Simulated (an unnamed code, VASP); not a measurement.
This is a calculation of FeO for the unnamed code.

Contents of input.yaml:

```yaml
crystal:
  lattice:
    - [0.0, 2.1554, 2.1554]
    - [2.1554, 0.0, 2.1554]
    - [2.1554, 2.1554, 0.0]
  atoms:
    - { symbol: Fe, position: [0.0, 0.0, 0.0], spin: 3.0 }
    - { symbol: O, position: [0.5, 0.5, 0.5] }
kpoints:
  mp_grid: { grid: [11, 11, 11] }
scf:
  occupations: { method: gaussian, width: 0.028 }
hamiltonian:
  xc: pbe
  pseudopotentials: { kind: all_electron, lapw: { basis_error: 0.001 } }
magnetization:
  spin_polarized: true
output:
  forces: true
  stress: true
  eigenvalues: true
```

Potentials or basis: all-electron LAPW, scalar-relativistic.

Command:

```console
$ dft run input.yaml --threads 2 --pin off --max-ram 6144MiB --backend cpu --events-out ev --progress --plain --runs-dir out
```

Task: Set up the same calculation for VASP 6.6.1. Potentials there: VASP PAW PBE potentials, release 64 (Fe, O).

Result: As run (the cutoff follows the program's own potentials):

File INCAR:

```
SYSTEM = FeO
PREC = Accurate
ENCUT = 520
EDIFF = 1E-7
ISMEAR = 0
SIGMA = 0.028000000000000004
LREAL = .False.
LASPH = .True.
NELM = 150
ALGO = Normal
ISIF = 2
LWAVE = .False.
LCHARG = .False.
ISPIN = 2
MAGMOM = 3 0
LORBIT = 11
LMAXMIX = 4
GGA = PE
NBANDS = 18
```

File KPOINTS:

```
regular mesh
0
Gamma
  11 11 11
  0 0 0
```

The input POSCAR:

```
FeO
1.0
    0.0000000000      2.1554000000      2.1554000000
    2.1554000000      0.0000000000      2.1554000000
    2.1554000000      2.1554000000      0.0000000000
Fe O
1 1
Direct
    0.0000000000      0.0000000000      0.0000000000
    0.5000000000      0.5000000000      0.5000000000
```

Potentials or basis: VASP PAW PBE potentials, release 64 (Fe, O).

The run is started by

```console
$ cat potpaw_PBE.64/Fe/POTCAR potpaw_PBE.64/O/POTCAR > POTCAR
$ mpirun -np 1 vasp_std > vasp.out
```

Both were run:

|  | VASP | unnamed code | unnamed code less VASP |
| --- | --- | --- | --- |
| gap on the k mesh at the Fermi level (eV) | none | none | - |
| pressure (GPa) | -0.2 | -0.4 | -0.18 |
| net moment per atom (μB) | 2.00 | 2.00 | 0.000 |
| size of the moment on the site where the two differ most (μB) | 0.30 | 0.32 | +0.020 |

Site moments also hang on the region over which each program counts them. A gap of «none» marks a metal or a gap that the smearing closes. The unnamed code ran all-electron here, and VASP with PAW potentials.

Run times:

|  | unnamed code | VASP |
| --- | --- | --- |
| wall time | 10 s | not given |
| run on | 2 threads | 1 core |
| processor | Arm Neoverse V2 | Intel Xeon 8259CL |
| launch command | `dft run input.yaml --threads 2 --pin off --max-ram 6144MiB --backend cpu --events-out ev --progress --plain --runs-dir out` | `mpirun -np 1 vasp_std > vasp.out` |

Each time is that of a single run on a host shared with other jobs, which can slow it. A run may also have computed things that aren't shown. The unnamed code was a development build.
